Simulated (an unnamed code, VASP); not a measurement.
One calculation of Tl5Ir, two programs

File INCAR:

```
SYSTEM = Tl5Ir
PREC = Accurate
ENCUT = 520
EDIFF = 1E-7
ISMEAR = 0
SIGMA = 0.1
LREAL = .FALSE.
LASPH = .TRUE.
NELM = 150
ALGO = Fast
ISIF = 2
LWAVE = .FALSE.
LCHARG = .FALSE.
ISPIN = 2
MAGMOM = 0 0 0 0 0 1
LORBIT = 11
LMAXMIX = 4
GGA = PE
NBANDS = 50
```

KPOINTS

```
Automatic mesh
0
G
  6 6 1
  0 0 0
```

The input POSCAR:

```
Tl5Ir
1.0
    3.3922757745      0.0000000000      0.0000000000
   -1.6961378873      2.9377969974      0.0000000000
    0.0000000000      0.0000000000     16.0479871879
Tl Ir
5 1
Direct
    0.3333333333      0.6666666667      0.1306938200
    0.6666666667      0.3333333333      0.3135954583
    0.3333333333      0.6666666667      0.5000000000
    0.6666666667      0.3333333333      0.6864045417
    0.3333333333      0.6666666667      0.8693061800
    0.0000000000      0.0000000000      0.0000000000
```

Input for the unnamed code:

```yaml
crystal:
  lattice:
    - [3.3922757745, 0.0, 0.0]
    - [-1.6961378873, 2.9377969974, 0.0]
    - [0.0, 0.0, 16.0479871879]
  atoms:
    - { symbol: Tl, position: [0.3333333333, 0.6666666667, 0.13069382] }
    - { symbol: Tl, position: [0.6666666667, 0.3333333333, 0.3135954583] }
    - { symbol: Tl, position: [0.3333333333, 0.6666666667, 0.5] }
    - { symbol: Tl, position: [0.6666666667, 0.3333333333, 0.6864045417] }
    - { symbol: Tl, position: [0.3333333333, 0.6666666667, 0.86930618] }
    - { symbol: Ir, position: [0.0, 0.0, 0.0], spin: 1.0 }
basis:
  ecutwfc: 420
kpoints:
  mp_grid: { grid: [6, 6, 1] }
hamiltonian:
  xc: pbe
scf:
  occupations: { method: gaussian, width: 0.1 }
  lower_state_search: "off"
output:
  forces: true
  stress: true
  eigenvalues: true
  populations: true
magnetization:
  spin_polarized: true
```

Alike in both runs: task single point; functional PBE; k mesh 6 × 6 × 1; occupations gaussian, width 0.1 eV; collinear spin.

|  | VASP | unnamed code |
| --- | --- | --- |
| version | VASP 6.6.1 | unnamed code |
| potentials or method | VASP PAW PBE potentials, release 64 (Tl_d, Ir) | scalar-relativistic, plane waves, PAW |
| plane-wave cutoff (eV) | 520 | 420 |
| valence electrons in the cell | 74 | 82 |

VASP gave:

* gap on the k mesh at the Fermi level (eV): none
* pressure (GPa): 0.0
* traceless stress, the component that is largest in VASP (GPa): -0.09
* rms of the force components (eV/Å): 0.003
* net moment per atom (μB): 0.00

Task: What did the unnamed code give for the same quantities?

Result: gap on the k mesh at the Fermi level (eV): none; pressure (GPa): 0.0; traceless stress, the component that is largest in VASP (GPa): -0.08; rms of the force components (eV/Å): 0.004; net moment per atom (μB): 0.00.

Atom by atom the forces differ by 0.001 eV/Å (rms over components). A gap of «none» marks a metal or a gap that the smearing closes. VASP's potentials hold 74 valence electrons a cell and the unnamed code's 82, so a difference there can come from the potentials and not from the codes. The unnamed code's warnings: seeded moment not kept.

The k mesh is coarse, so the values compare programs but aren't converged. Neither program's run includes spin-orbit coupling.

Time and hardware:

- unnamed code: 33 s of wall time on 1 thread of an Arm Neoverse N1, started by `dft run input.yaml --threads 1 --pin off --max-ram 2560MiB --backend cpu --events-out ev --progress --plain --runs-dir out`.

Each time is that of a single run on a shared host, so it is rough. A run may also have computed things that aren't shown. The unnamed code was a development build.
